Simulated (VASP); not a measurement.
# MoS2 (P6_3/mmc) in VASP: single point with HSE06

Aim: the single point of MoS2 with HSE06.

Everything below comes from runs of VASP 6.6.1. Logs are shortened: lines on timing, memory, paths and dates and some standing lists are left out, and cuts for length are marked.

## Step 1: The cell of the first run

It takes space group P6_3/mmc (No. 194, hexagonal). The conventional cell has a = 3.185 Å, b = 3.185 Å, c = 14.651 Å, α = 90.00°, β = 90.00°, γ = 120.00°. Within 3.2 Å of Mo (site symmetry -6m2) lie 6 S at 2.41 Å and 6 Mo at 3.19 Å. S (site symmetry 3m) has 3 Mo at 2.41 Å and 7 S at 3.13 to 3.19 Å within 3.2 Å.

## Step 2: Single point, HSE06

Contents of POSCAR:

```
MoS2
1.0
    3.1851326759      0.0000000000      0.0000000000
   -1.5925663379      2.7584058118      0.0000000000
    0.0000000000      0.0000000000     14.6508748437
Mo S
2 4
Direct
    0.3333333333      0.6666666667      0.2500000000
    0.6666666667      0.3333333333      0.7500000000
    0.3333333333      0.6666666667      0.6433467571
    0.6666666667      0.3333333333      0.1433467571
    0.3333333333      0.6666666667      0.8566532429
    0.6666666667      0.3333333333      0.3566532429
```

Contents of INCAR.step1:

```
ALGO = Normal ; EDIFF = 1E-5
ENCUT = 520 ; GGA = PE
ISIF = 2 ; ISMEAR = 0
KPAR = 4 ; LASPH = True
LCHARG = False ; LREAL = False
LWAVE = True ; NBANDS = 35
NELM = 80 ; PREC = Accurate
SIGMA = 0.02
```

Contents of INCAR.step2:

```
ALGO = Normal ; EDIFF = 1E-6
ENCUT = 520 ; GGA = PE
HFSCREEN = 0.2079 ; ISIF = 2
ISMEAR = 0 ; ISTART = 1
KPAR = 4 ; LASPH = True
LCHARG = False ; LHFCALC = True
LREAL = False ; LWAVE = False
NBANDS = 35 ; NELM = 80
PREC = Accurate ; PRECFOCK = Fast
SIGMA = 0.02
```

Contents of KPOINTS:

```
k-points
0
Gamma
  6 6 2
```

Potentials or basis: VASP PAW PBE potentials, release 64 (Mo_sv, S).

Run with:

```
$ cat potpaw_PBE.64/Mo_sv/POTCAR potpaw_PBE.64/S/POTCAR > POTCAR
$ cp INCAR.step1 INCAR
$ mpirun -np 4 vasp_std > vasp.out
$ cp INCAR.step2 INCAR
$ mpirun -np 4 vasp_std > vasp.out
```

OUTCAR:

```text
EDIFF = 1E-6
   ENCUT = 520
   GGA = PE
   HFSCREEN = 0.2079
   ISIF = 2
   ISMEAR = 0
   ISTART = 1
   LASPH = True
   LHFCALC = True
   LREAL = False
   NELM = 80
   PREC = Accurate
   PRECFOCK = Fast

 ion  position               nearest neighbor table
   1  0.333  0.667  0.250-   4 2.41   6 2.41   4 2.41   6 2.41   4 2.41   6 2.41
   2  0.667  0.333  0.750-   3 2.41   5 2.41   3 2.41   5 2.41   3 2.41   5 2.41
   3  0.333  0.667  0.643-   2 2.41   2 2.41   2 2.41
   4  0.667  0.333  0.143-   1 2.41   1 2.41   1 2.41
   5  0.333  0.667  0.857-   2 2.41   2 2.41   2 2.41
   6  0.667  0.333  0.357-   1 2.41   1 2.41   1 2.41

  LATTYP: Found a hexagonal cell.
 ALAT       =     3.1851326759
 C/A-ratio  =     4.5997690943

  Lattice vectors:

 A1 = (   3.1851326759,   0.0000000000,   0.0000000000)
 A2 = (  -1.5925663379,   2.7584058118,   0.0000000000)
 A3 = (   0.0000000000,   0.0000000000,  14.6508748437)

Analysis of symmetry for initial positions (statically):
=====================================================================
 Subroutine PRICEL returns:
 Original cell was already a primitive cell.

 Routine SETGRP: Setting up the symmetry group for a
 hexagonal supercell.

 Subroutine GETGRP returns: Found 24 space group operations
 (whereof 12 operations were pure point group operations)
 out of a pool of 24 trial point group operations.

The static configuration has the point symmetry D_3d.
 The point group associated with its full space group is D_6h.

Analysis of symmetry for dynamics (positions and initial velocities):
=====================================================================
 Subroutine PRICEL returns:
 Original cell was already a primitive cell.

 Routine SETGRP: Setting up the symmetry group for a
 hexagonal supercell.

 Subroutine GETGRP returns: Found 24 space group operations
 (whereof 12 operations were pure point group operations)
 out of a pool of 24 trial point group operations.

The dynamic configuration has the point symmetry D_3d.
 The point group associated with its full space group is D_6h.

 Subroutine INISYM returns: Found 24 space group operations
 (whereof 12 operations are pure point group operations),
 and found     1 'primitive' translations

[... 96 lines left out ...]
   NFREE  =      0    steps in history (QN), initial steepest desc. (CG)
   ISIF   =      2    stress and relaxation
   ISYM   =      3    0-nonsym 1-usesym 2-fastsym
   POTIM  = 0.5000    time-step for ionic-motion
   TEBEG  =    0.0;   TEEND  =   0.0 temperature during run
   PSTRESS=    0.0 pullay stress
   NELECT =      52.0000    total number of electrons
   NUPDOWN=      -1.0000    fix difference up-down
   EMIN   =  10.00;   EMAX   =-10.00  energy-range for DOS
   EFERMI =   0.00;   METHOD = LEGACY
   ISMEAR =     0;   SIGMA  =   0.02  broadening in eV -4-tet -1-fermi 0-gaus
   EFERMI_NEDOS =   21; number of points for ismear=-14 and -15
   IALGO  =     38    algorithm
   IMIX   =      1    mixing-type and parameters
     AMIX     =   0.40;   BMIX     =  1.00
     AMIX_MAG =   1.60;   BMIX_MAG =  1.00
  volume/ion in A,a.u.               =      21.45       144.78
  Fermi-wavevector in a.u.,A,eV,Ry     =   1.210207  2.286959 19.927094  1.464600
  Thomas-Fermi vector in A             =   2.345760
   LORBIT       =      0    0 simple, 1 ext, 2 COOP (PROOUT), +10 PAW based schemes
   GGA     = PE    functional components
   LHFCALC =     T    Hartree Fock is set to
   PRECFOCK=fast      Normal, Fast or Accurate (Low or Medium for compatibility)
   ENCUT4O =  -1.0   cutoff for four orbital integrals eV
   NKREDX  =     1    reduce k-point grid by
   NKREDY  =     1    reduce k-point grid by
   NKREDZ  =     1    reduce k-point grid by
   AEXX    =    0.2500 exact exchange contribution
   HFSCREEN=    0.2079 screening length (either q_TF or 0.3 A-1)
   HFSCREENC=   0.2079 screening length for correlation (either q_TF or 0.3 A-1)
   ENCUTFOCK=  -1.0 apply spherical cutoff to Coloumb kernel
   IVDW    =     0    specifies the selected vdW correction
   LEPSILON=     F    determine dielectric tensor
   LRPA    =     F    only Hartree local field effects (RPA)
 non-spin polarized calculation
 Gauss-broadening in eV      SIGMA  =   0.02
  energy-cutoff  :      520.00
  volume of cell :      128.72
 maximum number of plane-waves:      3485
 NGX is ok and might be reduce to    24

 number of electron      52.0000001 magnetization

 Free energy of the ion-electron system (eV)
  ---------------------------------------------------
  ext. energy  EPLUGINS =         0.00000000
  ---------------------------------------------------
  free energy    TOTEN  =       -52.31548646 eV

  energy without entropy =      -52.31548646  energy(sigma->0) =      -52.31548646

 E-fermi :   4.5975     XC(G=0):  -7.8877

 val. band max:        4.4765221617   @ k =   0.0000   0.0000   0.0000
 cond. band min:       6.4281388332   @ k =   0.3333   0.3333   0.0000
 fundamental gap:      1.9516166715
 Fermi energy:         4.5975328857

 k-point     1 :       0.0000    0.0000    0.0000
  band No.  band energies     occupation
      1     -60.6099      2.00000
      2     -60.6099      2.00000
      3     -33.3264      2.00000
      4     -33.3264      2.00000
      5     -33.0860      2.00000
      6     -33.0860      2.00000
[... 521 lines left out ...]
     34      10.1533      0.00000
     35      12.3893      0.00000

------------------------ aborting loop because EDIFF is reached ----------------------------------------

  FORCE on cell =-STRESS in cart. coord.  units (eV):
  Direction    XX          YY          ZZ          XY          YZ          ZX
  --------------------------------------------------------------------------------------
  -------------------------------------------------------------------------------------
  Total       -3.3273910     -3.3273910     -3.5020983     -0.0000000      0.0000000     -0.0000000
  in kB      -41.4157157    -41.4157157    -43.5902813     -0.0000000      0.0000000     -0.0000000
  external PRESSURE =     -42.1405709 kB  Pullay stress =       0.0000000 kB

 VOLUME and BASIS-vectors are now :
 -----------------------------------------------------------------------------
  energy-cutoff  :      520.00
  volume of cell :      128.72
      direct lattice vectors                 reciprocal lattice vectors
     3.185132676  0.000000000  0.000000000     0.313958664  0.181264119  0.000000000
    -1.592566338  2.758405812  0.000000000     0.000000000  0.362528238  0.000000000
     0.000000000  0.000000000 14.650874844     0.000000000  0.000000000  0.068255310

 POSITION                                       TOTAL-FORCE (eV/Angst)
 -----------------------------------------------------------------------------------
     -0.00000      1.83894      3.66272         0.000000     -0.000000      0.000000
      1.59257      0.91947     10.98816        -0.000000      0.000000      0.000000
     -0.00000      1.83894      9.42559         0.000000     -0.000000      0.548377
      1.59257      0.91947      2.10016         0.000000      0.000000      0.548377
     -0.00000      1.83894     12.55072         0.000000     -0.000000     -0.548377
      1.59257      0.91947      5.22528         0.000000      0.000000     -0.548377
 -----------------------------------------------------------------------------------
    total drift:                                0.000000      0.000000     -0.000000

  FREE ENERGIE OF THE ION-ELECTRON SYSTEM (eV)
  ---------------------------------------------------
  free  energy   TOTEN  =       -52.3154864615 eV

  energy  without entropy=      -52.3154864615  energy(sigma->0) =      -52.31548646
```

OSZICAR.step1:

```text
N       E                     dE             d eps       ncg     rms          rms(c)
DAV:   1     0.436800705321E+03    0.43680E+03   -0.29217E+04  1084   0.138E+03
DAV:   2    -0.233095446481E+02   -0.46011E+03   -0.44501E+03  1245   0.353E+02
DAV:   3    -0.461998223047E+02   -0.22890E+02   -0.22461E+02  1197   0.719E+01
DAV:   4    -0.467430998201E+02   -0.54328E+00   -0.54107E+00  1162   0.112E+01
DAV:   5    -0.467563559087E+02   -0.13256E-01   -0.13253E-01  1183   0.173E+00    0.332E+01
DAV:   6    -0.445387582871E+02    0.22176E+01   -0.13086E+01  1063   0.228E+01    0.125E+01
DAV:   7    -0.440835887861E+02    0.45517E+00   -0.53079E+00  1066   0.147E+01    0.793E+00
DAV:   8    -0.437139781995E+02    0.36961E+00   -0.83727E-01  1070   0.622E+00    0.269E+00
DAV:   9    -0.437203369526E+02   -0.63588E-02   -0.10286E-01  1138   0.154E+00    0.121E+00
DAV:  10    -0.437131196325E+02    0.72173E-02   -0.29621E-02  1078   0.117E+00    0.384E-01
DAV:  11    -0.437131946273E+02   -0.74995E-04   -0.17515E-03  1062   0.228E-01    0.207E-01
DAV:  12    -0.437130401456E+02    0.15448E-03   -0.74168E-04  1071   0.154E-01    0.668E-02
DAV:  13    -0.437130574100E+02   -0.17264E-04   -0.20475E-04  1144   0.662E-02    0.286E-02
DAV:  14    -0.437130675348E+02   -0.10125E-04   -0.19618E-05   829   0.258E-02    0.820E-03
DAV:  15    -0.437130686944E+02   -0.11596E-05   -0.17953E-06   601   0.731E-03
   1 F= -.43713069E+02 E0= -.43713069E+02  d E =-.414234E-63
```

It took 21 min on 4 MPI ranks of Intel Xeon Platinum 8488C (Sapphire Rapids), shared host; peak memory 0.4 GiB.

Results:

| Item | Value |
| --- | --- |
| Free energy | -52.3155 eV |
| Pressure | -4.2 GPa |
| Largest force | 0.548 eV/Å |
| Band gap on the k mesh | 1.95 eV (least direct gap 2.12 eV) |

Forces on the atoms (eV/Å):
```
Mo   0.000  0.000  0.000
Mo   0.000  0.000  0.000
S    0.000  0.000  0.548
S    0.000  0.000  0.548
S    0.000  0.000 -0.548
S    0.000  0.000 -0.548
```

Stress tensor (GPa, compression positive):
```
-4.14  0.00  0.00
 0.00 -4.14  0.00
 0.00  0.00 -4.36
```

Caveat: the cell stands under tension; the PAW data sets were made with another functional, which shifts forces and pressure a little; this functional lacks dispersion, which binds layers or chains, so the pressure and a relaxed spacing across them are unreliable.
